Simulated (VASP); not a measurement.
Input of a VASP 6.6.1 run:

File INCAR:

```
ALGO     = Normal         # electronic algorithm
EDIFF    = 1E-6           # SCF threshold, eV
ENCUT    = 500            # plane-wave cutoff, eV
GGA      = PE             # functional
GGA_COMPAT= False        
ISIF     = 2              # what is computed and relaxed
ISMEAR   = 0              # smearing method
LASPH    = True           # aspherical terms in the spheres
LCHARG   = True           # write CHGCAR
LELF     = True           # ELF
LREAL    = False          # projectors in reciprocal space
LVHAR    = True         
LWAVE    = False          # write WAVECAR
NBANDS   = 22             # bands
NELM     = 120            # most SCF steps
PREC     = Accurate       # precision mode
SIGMA    = 0.2            # smearing width, eV
```

Contents of KPOINTS:

```
k-points
0
Gamma
  5 3 3
```

File POSCAR:

```
ScBSb3
1.0
    3.4815625963      0.0000000000      0.4122279983
    0.0000000000      6.5613204469      0.0000000000
   -0.7238703147      0.0000000000      5.5507928469
Sc B Sb
1 1 3
Direct
    0.0000000000      0.1377518392      0.0000000000
    0.0000000000      0.1118433375      0.5000000000
    0.5000000000      0.7566478921      0.0000000000
    0.5000000000      0.3440302577      0.5000000000
    0.5000000000      0.8756626135      0.5000000000
```

Potentials or basis: VASP PAW PBE potentials, release 64 (Sc_sv, B, Sb).

The run is started by

```bash
$ cat potpaw_PBE.64/Sc_sv/POTCAR potpaw_PBE.64/B/POTCAR potpaw_PBE.64/Sb/POTCAR > POTCAR
$ mpirun -np 1 vasp_std > vasp.out
```

(1) Predict the band gap on the k mesh.

(2) Predict the pressure.

## Answers

(1) zero (an odd number of electrons rules out a gap without spin polarisation).

(2) 0.1 GPa.

Caveat: the k points lie up to 0.37 Å⁻¹ apart, too coarse for converged energies and pressures of a metal; spin-orbit coupling is left out, which moves the levels of the heavy elements; an odd number of electrons without spin polarisation forces a metal; a magnetic or distorted state may lie lower.

Time and hardware: the PBE single point behind this (5 atoms in its input) needed 55 s (wall time) on one MPI rank of Intel Xeon (Emerald Rapids). The host was shared with other jobs, which can slow a run.
